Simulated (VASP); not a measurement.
# CdS (P3m1) in VASP: notebook

Runs on CdS. Level: PBEsol. Tasks: single point, relaxation of the atoms.

Program: VASP 6.6.1. These are calculated values, not measurements. Logs are shortened: lines on timing, memory, paths and dates and some standing lists are left out, and cuts for length are marked.

### Step 1. The cell of the first run

Symmetry: P3m1, No. 156, trigonal system. Conventional cell: a = 4.261 Å, b = 4.261 Å, c = 5.804 Å, α = 90.00°, β = 90.00°, γ = 120.00°. Cd (site symmetry 3m) has 3 S at 2.46 Å within 3.2 Å. S (site symmetry 3m) has 3 Cd at 2.46 Å within 3.2 Å.

### Step 2. Single point, PBEsol

INCAR

```
PREC = Accurate
ENCUT = 500
EDIFF = 1E-6
ISMEAR = 0
SIGMA = 0.01
LREAL = F
LASPH = T
NELM = 120
ALGO = Normal
ISIF = 2
LWAVE = F
LCHARG = F
GGA = PS
NBANDS = 16
GGA_COMPAT = F
```

KPOINTS

```
Automatic mesh
0
Gamma
  5 5 4
```

POSCAR

```
CdS
1.0
    4.2611695872     -0.0000000029      0.0000000000
   -2.1305847911      3.6902811138      0.0000000000
    0.0000000000      0.0000000000      5.8041729400
Cd S
1 1
Direct
    0.0000000000      0.0000000000      0.4426919200
    0.6666666667      0.3333333333      0.4343080800
```

Potentials or basis: VASP PAW PBE potentials, release 64 (Cd, S).

The run is started by

```bash
> cat potpaw_PBE.64/Cd/POTCAR potpaw_PBE.64/S/POTCAR > POTCAR
> mpirun -np 1 vasp_std > vasp.out
```

OUTCAR:

```text
PREC = Accurate
   ENCUT = 500
   EDIFF = 1E-6
   ISMEAR = 0
   LREAL = F
   LASPH = T
   NELM = 120
   ISIF = 2
   GGA = PS

 ion  position               nearest neighbor table
   1  0.000  0.000  0.443-   2 2.46   2 2.46   2 2.46
   2  0.667  0.333  0.434-   1 2.46   1 2.46   1 2.46

  LATTYP: Found a hexagonal cell.
 ALAT       =     4.2611695872
 C/A-ratio  =     1.3621079427

  Lattice vectors:

 A1 = (   4.2611695872,  -0.0000000029,   0.0000000000)
 A2 = (  -2.1305847911,   3.6902811138,   0.0000000000)
 A3 = (   0.0000000000,   0.0000000000,   5.8041729400)

Analysis of symmetry for initial positions (statically):
=====================================================================
 Subroutine PRICEL returns:
 Original cell was already a primitive cell.

 Routine SETGRP: Setting up the symmetry group for a
 hexagonal supercell.

 Subroutine GETGRP returns: Found  6 space group operations
 (whereof  6 operations were pure point group operations)
 out of a pool of 24 trial point group operations.

The static configuration has the point symmetry C_3v.

Analysis of symmetry for dynamics (positions and initial velocities):
=====================================================================
 Subroutine PRICEL returns:
 Original cell was already a primitive cell.

 Routine SETGRP: Setting up the symmetry group for a
 hexagonal supercell.

 Subroutine GETGRP returns: Found  6 space group operations
 (whereof  6 operations were pure point group operations)
 out of a pool of 24 trial point group operations.

The dynamic configuration has the point symmetry C_3v.

 Subroutine INISYM returns: Found  6 space group operations
 (whereof  6 operations are pure point group operations),
 and found     1 'primitive' translations

----------------------------------------------------------------------------------------

                                     Primitive cell

  volume of cell :      91.2701

  direct lattice vectors                    reciprocal lattice vectors
     4.261169587 -0.000000003  0.000000000     0.234677353  0.135491033  0.000000000
    -2.130584791  3.690281114  0.000000000     0.000000000  0.270982066  0.000000000
     0.000000000  0.000000000  5.804172940     0.000000000  0.000000000  0.172289835

  length of vectors
     4.261169587  4.261169587  5.804172940     0.270982066  0.270982066  0.172289835

  position of ions in fractional coordinates (direct lattice)
     0.000000000  0.000000000  0.442691920
     0.666666667  0.333333333  0.434308080

  ion indices of the primitive-cell ions
   primitive index   ion index
                 1           1
                 2           2

----------------------------------------------------------------------------------------

 KPOINTS: Automatic mesh

Automatic generation of k-mesh.
 Grid dimensions read from file:
 generate k-points for:    5    5    4

 Generating k-lattice:

  Cartesian coordinates                     Fractional coordinates (reciprocal lattice)
     0.046935471  0.027098207  0.000000000     0.200000000  0.000000000  0.000000000
     0.000000000  0.054196413  0.000000000     0.000000000  0.200000000  0.000000000
     0.000000000  0.000000000  0.043072459     0.000000000  0.000000000  0.250000000

  Length of vectors
     0.054196413  0.054196413  0.043072459

  Shift w.r.t. Gamma in fractional coordinates (k-lattice)
     0.000000000  0.000000000  0.000000000

 Subroutine IBZKPT returns following result:
 ===========================================

 Found     17 irreducible k-points:

 Following reciprocal coordinates:
            Coordinates               Weight
  0.000000  0.000000  0.000000      1.000000
  0.200000 -0.000000  0.000000      6.000000
  0.400000 -0.000000  0.000000      6.000000
  0.200000  0.200000  0.000000      6.000000
  0.400000  0.200000  0.000000      6.000000
  0.000000  0.000000  0.250000      2.000000
[... 9 lines left out ...]
  0.200000  0.200000  0.500000      6.000000
  0.400000  0.200000  0.500000      6.000000
   k-points           NKPTS =     17   k-points in BZ     NKDIM =     17   number of bands    NBANDS=     16
   number of dos      NEDOS =    301   number of ions     NIONS =      2
   total plane-waves  NPLWV =  43008
   dimension x,y,z NGX =    32 NGY =   32 NGZ =   42
   dimension x,y,z NGXF=    64 NGYF=   64 NGZF=   84
   ions per type =               1   1
   NGX,Y,Z   is equivalent  to a cutoff of  12.48, 12.48, 12.03 a.u.
   NGXF,Y,Z  is equivalent  to a cutoff of  24.97, 24.97, 24.06 a.u.
 SYSTEM =  unknown system
   PREC   = accura    normal or accurate (medium, high low for compatibility)
   ISTART =      0    job   : 0-new  1-cont  2-samecut
   ICHARG =      2    charge: 1-file 2-atom 10-const
   ISPIN  =      1    spin polarized calculation?
   LNONCOLLINEAR =      F non collinear calculations
   LSORBIT =      F    spin-orbit coupling
   LASPH  =      T    aspherical Exc in radial PAW
   ENCUT  =  500.0 eV  36.75 Ry    6.06 a.u.   7.77  7.77 10.58*2*pi/ulx,y,z
   NELM   =    120;   NELMIN=  2; NELMDL= -5     # of ELM steps
   EDIFF  = 0.1E-05   stopping-criterion for ELM
   LREAL  =      F    real-space projection
   EDIFFG = 0.1E-04   stopping-criterion for IOM
   NSW    =      0    number of steps for IOM
   IBRION =     -1    ionic relax: 0-MD 1-quasi-New 2-CG
   NFREE  =      0    steps in history (QN), initial steepest desc. (CG)
   ISIF   =      2    stress and relaxation
   ISYM   =      2    0-nonsym 1-usesym 2-fastsym
   POTIM  = 0.5000    time-step for ionic-motion
   TEBEG  =    0.0;   TEEND  =   0.0 temperature during run
   PSTRESS=    0.0 pullay stress
   NELECT =      18.0000    total number of electrons
   NUPDOWN=      -1.0000    fix difference up-down
   EMIN   =  10.00;   EMAX   =-10.00  energy-range for DOS
   EFERMI =   0.00;   METHOD = LEGACY
   ISMEAR =     0;   SIGMA  =   0.01  broadening in eV -4-tet -1-fermi 0-gaus
   EFERMI_NEDOS =   21; number of points for ismear=-14 and -15
   IALGO  =     38    algorithm
   IMIX   =      4    mixing-type and parameters
     AMIX     =   0.40;   BMIX     =  1.00
     AMIX_MAG =   1.60;   BMIX_MAG =  1.00
  volume/ion in A,a.u.               =      45.64       307.96
  Fermi-wavevector in a.u.,A,eV,Ry     =   0.952919  1.800756 12.354841  0.908055
  Thomas-Fermi vector in A             =   2.081527
   LORBIT       =      0    0 simple, 1 ext, 2 COOP (PROOUT), +10 PAW based schemes
   GGA     = PS    functional components
   LHFCALC =     F    Hartree Fock is set to
   AEXX    =    0.0000 exact exchange contribution
   IVDW    =     0    specifies the selected vdW correction
   LEPSILON=     F    determine dielectric tensor
   LRPA    =     F    only Hartree local field effects (RPA)
 non-spin polarized calculation
 Gauss-broadening in eV      SIGMA  =   0.01
  energy-cutoff  :      500.00
  volume of cell :       91.27
 maximum number of plane-waves:      2350
 NGX is ok and might be reduce to    32

 number of electron      18.0000000 magnetization

 Free energy of the ion-electron system (eV)
  ---------------------------------------------------
  ext. energy  EPLUGINS =         0.00000000
  ---------------------------------------------------
  free energy    TOTEN  =        -6.16421442 eV

  energy without entropy =       -6.16421442  energy(sigma->0) =       -6.16421442

 E-fermi :  -2.1230     XC(G=0):  -6.1860

 val. band max:       -2.1928028743   @ k =   0.0000   0.0000   0.5000
 cond. band min:      -0.7787138248   @ k =   0.0000   0.0000   0.0000
 fundamental gap:      1.4140890495
 Fermi energy:        -2.1230425969

 k-point     1 :       0.0000    0.0000    0.0000
  band No.  band energies     occupation
      1     -13.7937      2.00000
      2      -9.8393      2.00000
      3      -9.8393      2.00000
      4      -9.3185      2.00000
      5      -9.3185      2.00000
      6      -9.1061      2.00000
[... 8 lines left out ...]
     15       8.6888      0.00000
     16       9.5049      0.00000

 k-point     2 :       0.2000   -0.0000    0.0000
  band No.  band energies     occupation
      1     -13.6760      2.00000
      2      -9.7784      2.00000
      3      -9.7425      2.00000
      4      -9.3575      2.00000
      5      -9.3241      2.00000
      6      -9.0664      2.00000
[... 8 lines left out ...]
     15       9.1412      0.00000
     16       9.2543      0.00000

 k-point     3 :       0.4000   -0.0000    0.0000
  band No.  band energies     occupation
      1     -13.4836      2.00000
      2      -9.5911      2.00000
      3      -9.5721      2.00000
      4      -9.4171      2.00000
      5      -9.3329      2.00000
      6      -8.9657      2.00000
[... 8 lines left out ...]
     15       7.9523      0.00000
     16       8.1383      0.00000

 k-point     4 :       0.2000    0.2000    0.0000
  band No.  band energies     occupation
      1     -13.5206      2.00000
      2      -9.6947      2.00000
      3      -9.5677      2.00000
      4      -9.3994      2.00000
      5      -9.3381      2.00000
      6      -8.9717      2.00000
[... 8 lines left out ...]
     15       7.3049      0.00000
     16       8.7317      0.00000
[... 191 lines left out ...]
 k-point    15 :       0.4000   -0.0000    0.5000
  band No.  band energies     occupation
      1     -13.4812      2.00000
      2      -9.5897      2.00000
      3      -9.5720      2.00000
      4      -9.4192      2.00000
      5      -9.3335      2.00000
      6      -8.9627      2.00000
[... 8 lines left out ...]
     15       8.1847      0.00000
     16       8.1921      0.00000

 k-point    16 :       0.2000    0.2000    0.5000
  band No.  band energies     occupation
      1     -13.5180      2.00000
      2      -9.6942      2.00000
      3      -9.5672      2.00000
      4      -9.4012      2.00000
      5      -9.3389      2.00000
      6      -8.9669      2.00000
[... 8 lines left out ...]
     15       7.4117      0.00000
     16       8.1851      0.00000

 k-point    17 :       0.4000    0.2000    0.5000
  band No.  band energies     occupation
      1     -13.4224      2.00000
      2      -9.5910      2.00000
      3      -9.5054      2.00000
      4      -9.4230      2.00000
      5      -9.3508      2.00000
      6      -8.8210      2.00000
[... 8 lines left out ...]
     15       7.7203      0.00000
     16       8.5312      0.00000

------------------------ aborting loop because EDIFF is reached ----------------------------------------

  FORCE on cell =-STRESS in cart. coord.  units (eV):
  Direction    XX          YY          ZZ          XY          YZ          ZX
  --------------------------------------------------------------------------------------
  -------------------------------------------------------------------------------------
  Total       -1.0993305     -1.0993305     -0.0039442      0.0000000     -0.0000000      0.0000000
  in kB      -19.2979093    -19.2979093     -0.0692368      0.0000000     -0.0000000      0.0000000
  external PRESSURE =     -12.8883518 kB  Pullay stress =       0.0000000 kB

 VOLUME and BASIS-vectors are now :
 -----------------------------------------------------------------------------
  energy-cutoff  :      500.00
  volume of cell :       91.27
      direct lattice vectors                 reciprocal lattice vectors
     4.261169587 -0.000000003  0.000000000     0.234677353  0.135491033  0.000000000
    -2.130584791  3.690281114  0.000000000     0.000000000  0.270982066  0.000000000
     0.000000000  0.000000000  5.804172940     0.000000000  0.000000000  0.172289835

 POSITION                                       TOTAL-FORCE (eV/Angst)
 -----------------------------------------------------------------------------------
      0.00000      0.00000      2.56946         0.000000      0.000000     -0.013505
      2.13058      1.23009      2.52080         0.000000      0.000000      0.013505
 -----------------------------------------------------------------------------------
    total drift:                                0.000000      0.000000     -0.000536

  FREE ENERGIE OF THE ION-ELECTRON SYSTEM (eV)
  ---------------------------------------------------
  free  energy   TOTEN  =        -6.1642144230 eV

  energy  without entropy=       -6.1642144230  energy(sigma->0) =       -6.16421442
```

It took 33 s on 1 thread of Intel Xeon 8259CL, shared host; peak memory 0.2 GiB.

Results:

| Property | Result |
| --- | --- |
| Free energy | -6.1642 eV |
| Pressure | -1.3 GPa |
| Largest force | 0.014 eV/Å |
| Band gap on the k mesh | 1.41 eV |

Forces on the atoms (eV/Å):
```
Cd   0.000  0.000 -0.014
S    0.000  0.000  0.014
```

Stress tensor (GPa, compression positive):
```
-1.93  0.00  0.00
 0.00 -1.93  0.00
 0.00  0.00 -0.01
```

Levels at points of the mesh, in eV from the valence-band top:
| k point | band 7 | band 8 | band 9 | band 10 | band 11 | band 12 |
| --- | --- | --- | --- | --- | --- | --- |
| (0.00, 0.00, 0.00) | -1.05 | 0.00 | 0.00 | 1.41 | 5.67 | 6.85 |
| (0.00, 0.00, 0.50) | -1.26 | 0.00 | 0.00 | 1.67 | 5.13 | 6.90 |

Caveat: the PAW data sets were made with another functional, which shifts forces and pressure a little.

(Part 1 of 2 ends here.)
